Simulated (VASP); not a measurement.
Wanted: the native input for a VASP 6.6.1 run.

| Quantity | Value |
| --- | --- |
| Task | relaxation of cell and atoms |
| Functional | LDA |
| Potentials or basis | VASP PAW LDA potentials, release 64 (Mn_pv, S) |
| Cutoff | 600 eV |
| k mesh | 16 × 16 × 16 |
| Occupations | gaussian, width 0.2 eV |
| Spin | no spin polarisation |
| Target pressure | 25 GPa |
| Dipole correction | no |
| Further INCAR settings | ALGO = Normal; EDIFF = 1e-07; IBRION = 2; EDIFFG = -0.001; NSW = 80; ISIF = 3 |

The structure of MnS lies in POSCAR:

```
MnS
1.0
    0.0000000000      2.3987929860      2.3987929860
    2.3987929860      0.0000000000      2.3987929860
    2.3987929860      2.3987929860      0.0000000000
Mn S
1 1
Direct
    0.0000000000      0.0000000000      0.0000000000
    0.7500000000      0.7500000000      0.7500000000
```

These files were run (other wordings do the same):

INCAR

```
SYSTEM = MnS
PREC     = Accurate       ! precision mode
ENCUT    = 600            ! plane-wave cutoff, eV
EDIFF    = 1E-7           ! SCF threshold, eV
ISMEAR   = 0              ! smearing method
SIGMA    = 0.2            ! smearing width, eV
LREAL    = .FALSE.        ! projectors in reciprocal space
LASPH    = .TRUE.         ! aspherical terms in the spheres
NELM     = 80             ! most SCF steps
ALGO     = Normal         ! electronic algorithm
ISIF     = 3              ! what is computed and relaxed
LWAVE    = .FALSE.        ! write WAVECAR
LCHARG   = .FALSE.        ! write CHGCAR
GGA      = CA             ! functional
IBRION   = 2              ! ionic algorithm
NSW      = 80             ! ionic steps
EDIFFG   = -0.001         ! ionic threshold
PSTRESS  = 250.0
```

KPOINTS

```
regular mesh
0
G
  16 16 16
  0 0 0
```

Potentials or basis: VASP PAW LDA potentials, release 64 (Mn_pv, S).

The run is started by

```sh
$ cat potpaw_LDA.64/Mn_pv/POTCAR potpaw_LDA.64/S/POTCAR > POTCAR
$ mpirun -np 1 vasp_std > vasp.out
```

It gave:

```yaml
Relaxed_volume: 12.84 Å³/atom
Relaxed_cell: a = 3.311 Å, b = 3.311 Å, c = 3.311 Å, α = 60.00°, β = 60.00°, γ = 60.00°
Space_group_after_relaxing_to_0.05_Å: F-43m (No. 216)
Energy_change_on_relaxing_the_enthalpy_is_what_falls: +97.4 meV/atom
Ionic_steps: 14
Pressure_after_relaxing: 25.0 GPa
```

Caveat: the cell is relaxed towards a set pressure, so the enthalpy falls and the energy may rise; the run has no spin polarisation.

Run time: 5.4 min on 1 thread of Intel(R) Xeon(R) Platinum 8488C (Sapphire Rapids), with other jobs on the host, peak memory 0.2 GiB.
